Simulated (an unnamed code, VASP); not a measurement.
**Si2W in VASP and in the unnamed code**

INCAR

```
SYSTEM = Si2W
PREC = Accurate
ENCUT = 520
EDIFF = 1E-7
ISMEAR = 0
SIGMA = 0.15
LREAL = .False.
LASPH = .True.
NELM = 60
ALGO = Normal
ISIF = 2
LWAVE = .False.
LCHARG = .True.
GGA = CA
LELF = .True.
LVHAR = .True.
NBANDS = 18
```

Contents of KPOINTS:

```
Automatic mesh
0
Gamma
  20 20 20
  0 0 0
```

File POSCAR:

```
Si2W
1.0
   -1.6467908863      1.6467908863      3.7813612332
    1.6467908863     -1.6467908863      3.7813612332
    1.6467908863      1.6467908863     -3.7813612332
Si W
2 1
Direct
    0.3346644983      0.3346644983      0.0000000000
    0.6653355017      0.6653355017      0.0000000000
    0.0000000000      0.0000000000      0.0000000000
```

Input for the unnamed code:

```yaml
crystal:
  lattice:
    - [-1.6467908863, 1.6467908863, 3.7813612332]
    - [1.6467908863, -1.6467908863, 3.7813612332]
    - [1.6467908863, 1.6467908863, -3.7813612332]
  atoms:
    - { symbol: Si, position: [0.3346644983, 0.3346644983, 0.0] }
    - { symbol: Si, position: [0.6653355017, 0.6653355017, 0.0] }
    - { symbol: W, position: [0.0, 0.0, 0.0] }
basis:
  ecutwfc: 420
kpoints:
  mp_grid: { grid: [20, 20, 20] }
hamiltonian:
  xc: lda
  pseudopotentials: { kind: paw, paw: { folder: soft_1 } }
scf:
  occupations: { method: gaussian, width: 0.15 }
output:
  forces: true
  stress: true
  eigenvalues: true
```

Alike in both runs: task single point; functional LDA; k mesh 20 × 20 × 20; occupations gaussian, width 0.15 eV; no spin polarisation.

|  | VASP | unnamed code |
| --- | --- | --- |
| version | VASP 6.6.1 | unnamed code |
| potentials or method | VASP PAW LDA potentials, release 64 (Si, W_sv) | scalar-relativistic, plane waves, PAW |
| plane-wave cutoff (eV) | 520 | 420 |
| valence electrons in the cell | 22 | 22 |

The unnamed code gave:

```
gap on the k mesh at the Fermi level (eV)                     : none
pressure (GPa)                                                : -6.6
traceless stress, the component that is largest in VASP (GPa) : 16.69
rms of the force components (eV/Å)                            : 0.038
```

Q: What did VASP give for the same quantities?

A: gap on the k mesh at the Fermi level (eV): none; pressure (GPa): -6.0; traceless stress, the component that is largest in VASP (GPa): 16.79; rms of the force components (eV/Å): 0.037.

The unnamed code warns that its potentials were made for another functional, while VASP's fit it. LDA's correlation is that of Perdew and Zunger in VASP and of Perdew and Wang (1992) in the unnamed code. Atom by atom the forces differ by 0.001 eV/Å (rms over components). A gap of «none» marks a metal or a gap that the smearing closes.

Neither program's run includes spin-orbit coupling.

Cost of the runs:

- unnamed code: 20 s of wall time on 2 threads of an Arm Neoverse N1, started by `dft run input.yaml --threads 2 --pin off --max-ram 4096MiB --backend cpu --events-out ev --progress --plain --runs-dir out`.

Each run was timed once on a shared host, so it is rough. A run may also have computed things that aren't shown. The unnamed code was a development build.
